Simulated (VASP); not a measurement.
Set up this calculation in VASP 6.6.1, as the native input.

| Property | Result |
| --- | --- |
| Task | single point |
| Functional | r2SCAN |
| Potentials or basis | VASP PAW PBE potentials, release 64 (Mg_sv, O) |
| Cutoff | 750 eV |
| k mesh | 6 × 6 × 6 |
| Occupations | gaussian, width 0.01 eV |
| Spin | no spin polarisation |
| Dipole correction | no |
| Further INCAR settings | ALGO = Normal; EDIFF = 1e-06; NBANDS = 24 |

The system is MgO.

```
Mg O
1.0
     3.49796    0.00000    0.00000
    -1.74898    3.02932    0.00000
     0.00000    0.00000    4.19192
Mg O
2 2
Direct
  0.66667 0.33333 0.75000
  0.33333 0.66667 0.25000
  0.66667 0.33333 0.25000
  0.33333 0.66667 0.75000
```

These files were run (other wordings do the same):

POSCAR

```
MgO
1.0
    3.4979607363      0.0000000000      0.0000000000
   -1.7489803681      3.0293229441      0.0000000000
    0.0000000000      0.0000000000      4.1919216369
Mg O
2 2
Direct
    0.6666666667      0.3333333333      0.7500000000
    0.3333333333      0.6666666667      0.2500000000
    0.6666666667      0.3333333333      0.2500000000
    0.3333333333      0.6666666667      0.7500000000
```

INCAR.step1

```
  PREC = Accurate
  ENCUT = 750
  ISMEAR = 0
  SIGMA = 0.01
  LREAL = False
  LASPH = True
  NELM = 120
  NBANDS = 24
  GGA = PE
  ALGO = Normal
  EDIFF = 1E-5
  LWAVE = True
  LCHARG = False
  GGA_COMPAT = False
```

INCAR.step2

```
  PREC = Accurate
  ENCUT = 750
  EDIFF = 1E-6
  ISMEAR = 0
  SIGMA = 0.01
  LREAL = False
  LASPH = True
  NELM = 120
  ALGO = Normal
  ISIF = 2
  LWAVE = False
  LCHARG = False
  METAGGA = R2SCAN
  LMIXTAU = True
  NBANDS = 24
  ISTART = 1
  GGA_COMPAT = False
```

KPOINTS

```
Automatic mesh
0
Gamma
  6 6 6
```

Potentials or basis: VASP PAW PBE potentials, release 64 (Mg_sv, O).

Launch:

```bash
$ cat potpaw_PBE.64/Mg_sv/POTCAR potpaw_PBE.64/O/POTCAR > POTCAR
$ cp INCAR.step1 INCAR
$ mpirun -np 1 vasp_std > vasp.out
$ cp INCAR.step2 INCAR
$ mpirun -np 1 vasp_std > vasp.out
```

It gave:

```
Pressure               : -1.2 GPa
Band gap on the k mesh : 4.05 eV
```

Caveat: the PAW data sets were made with another functional, which shifts forces and pressure a little.

It took 64 s on 1 thread of Intel(R) Xeon(R) 6975P-C (Granite Rapids) (shared host), peak memory 0.22 GiB.
